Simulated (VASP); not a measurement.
Set up this calculation in VASP 6.6.1, as the native input.

```yaml
Task: single point
Functional: r2SCAN
Potentials_or_basis: VASP PAW PBE potentials, release 64 (Na_pv, Cl)
Cutoff: 440 eV
k_mesh: 6 × 6 × 1
Occupations: gaussian, width 0.01 eV
Spin: no spin polarisation
Dipole_correction: yes
Further_INCAR_settings: ALGO = Normal; EDIFF = 1e-06; NBANDS = 14
```

NaCl, a slab with vacuum:

```xyz
2
Lattice="4.5107 0.0000 0.0000 -2.2554 3.9064 0.0000 0.0000 0.0000 24.6000" Properties=species:S:1:pos:R:3 pbc="T T T"
Na    0.0000    2.6043    8.1999
Cl    2.2554    1.3021    8.2001
```

The input as run:

POSCAR

```
NaCl
1.0
    4.5107323261      0.0000000000      0.0000000000
   -2.2553661631      3.9064087841      0.0000000000
    0.0000000000      0.0000000000     24.6000000000
Na Cl
1 1
Direct
    0.3333333333      0.6666666667      0.3333281265
    0.6666666667      0.3333333333      0.3333385402
```

INCAR.step1

```
PREC = Accurate
ENCUT = 440
ISMEAR = 0
SIGMA = 0.01
LREAL = F
LASPH = T
NELM = 120
LDIPOL = T
IDIPOL = 3
DIPOL = 0.5 0.5 0.333
NBANDS = 14
GGA = PE
ALGO = Normal
EDIFF = 1E-5
LWAVE = T
LCHARG = F
GGA_COMPAT = F
NELMDL = -8
```

INCAR.step2

```
PREC = Accurate
ENCUT = 440
EDIFF = 1E-6
ISMEAR = 0
SIGMA = 0.01
LREAL = F
LASPH = T
NELM = 120
ALGO = Normal
ISIF = 2
LWAVE = F
LCHARG = F
LDIPOL = T
IDIPOL = 3
DIPOL = 0.5 0.5 0.333
METAGGA = R2SCAN
LMIXTAU = T
NBANDS = 14
ISTART = 1
GGA_COMPAT = F
```

KPOINTS

```
Automatic mesh
0
Gamma
  6 6 1
```

Potentials or basis: VASP PAW PBE potentials, release 64 (Na_pv, Cl).

Run with:

```sh
$ cat potpaw_PBE.64/Na_pv/POTCAR potpaw_PBE.64/Cl/POTCAR > POTCAR
$ cp INCAR.step1 INCAR
$ mpirun -np 1 vasp_std > vasp.out
$ cp INCAR.step2 INCAR
$ mpirun -np 1 vasp_std > vasp.out
```

It gave:

The band gap on the k mesh is 5.94 eV (least direct gap 6.11 eV).

Wall time 3.2 min on 1 thread of Intel Xeon 8481C (shared host), peak memory 0.45 GiB.
